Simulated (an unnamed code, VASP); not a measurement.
# Bi2Te3 in VASP and in the unnamed code

The input INCAR:

```
SYSTEM = Bi2Te3
PREC = Accurate
ENCUT = 520
EDIFF = 1E-6
ISMEAR = 0
SIGMA = 0.03
LREAL = .FALSE.
LASPH = .TRUE.
NELM = 80
ALGO = Normal
ISIF = 2
LWAVE = .FALSE.
LCHARG = .FALSE.
GGA = PS
NBANDS = 32
```

File KPOINTS:

```
Automatic mesh
0
G
  12 12 12
  0 0 0
```

The input POSCAR:

```
Bi2Te3
1.0
    2.1904194075      1.2646392345      9.2991443766
   -2.1904194075      1.2646392345      9.2991443766
    0.0000000000     -2.5292784691      9.2991443766
Bi Te
2 3
Direct
    0.3998250490      0.3998250490      0.3998250490
    0.6001749510      0.6001749510      0.6001749510
    0.0000000000      0.0000000000      0.0000000000
    0.2100063517      0.2100063517      0.2100063517
    0.7899936483      0.7899936483      0.7899936483
```

Input for the unnamed code:

```yaml
crystal:
  lattice:
    - [2.1904194075, 1.2646392345, 9.2991443766]
    - [-2.1904194075, 1.2646392345, 9.2991443766]
    - [0.0, -2.5292784691, 9.2991443766]
  atoms:
    - { symbol: Bi, position: [0.399825049, 0.399825049, 0.399825049] }
    - { symbol: Bi, position: [0.600174951, 0.600174951, 0.600174951] }
    - { symbol: Te, position: [0.0, 0.0, 0.0] }
    - { symbol: Te, position: [0.2100063517, 0.2100063517, 0.2100063517] }
    - { symbol: Te, position: [0.7899936483, 0.7899936483, 0.7899936483] }
basis:
  ecutwfc: 420
kpoints:
  mp_grid: { grid: [12, 12, 12] }
hamiltonian:
  xc: pbesol
scf:
  occupations: { method: gaussian, width: 0.03 }
output:
  forces: true
  stress: true
  eigenvalues: true
```

Change from the starting cell: strain +0.000 along x and y, -0.080 along z, atoms carried along.

Alike in both runs: task single point; functional PBEsol; k mesh 12 × 12 × 12; occupations gaussian, width 0.03 eV; no spin polarisation.

|  | VASP | unnamed code |
| --- | --- | --- |
| version | VASP 6.6.1 | unnamed code |
| potentials or method | VASP PAW PBE potentials, release 64 (Bi_d, Te) | scalar-relativistic, plane waves, PAW |
| plane-wave cutoff (eV) | 520 | 420 |
| valence electrons in the cell | 48 | 78 |

The unnamed code gave:

```
gap on the k mesh at the Fermi level (eV)                     : 0.07
least direct gap on the mesh (eV)                             : 0.08
pressure (GPa)                                                : 5.5
traceless stress, the component that is largest in VASP (GPa) : 1.69
rms of the force components (eV/Å)                            : 0.253
```

Problem. Which values does VASP return?

Solution. gap on the k mesh at the Fermi level (eV): 0.08; least direct gap on the mesh (eV): 0.10; pressure (GPa): 5.5; traceless stress, the component that is largest in VASP (GPa): 1.68; rms of the force components (eV/Å): 0.262.

VASP's potentials were made for PBE, not for PBEsol. Atom by atom the forces differ by 0.009 eV/Å (rms over components). VASP's potentials hold 48 valence electrons a cell and the unnamed code's 78, so a difference there can come from the potentials and not from the codes.

Spin-orbit coupling is off throughout.

Cost of the runs:

- unnamed code: 22 s of wall time on 2 threads of an Intel Xeon 6975P-C (Granite Rapids), started by `dft run input.yaml --threads 2 --pin off --max-ram 5120MiB --backend cpu --events-out ev --progress --plain --runs-dir out`.

Each time is that of a single run on a shared host, so it is rough. A time includes anything else that the run computed. The unnamed code was a development build. These times show the scale of the cost.
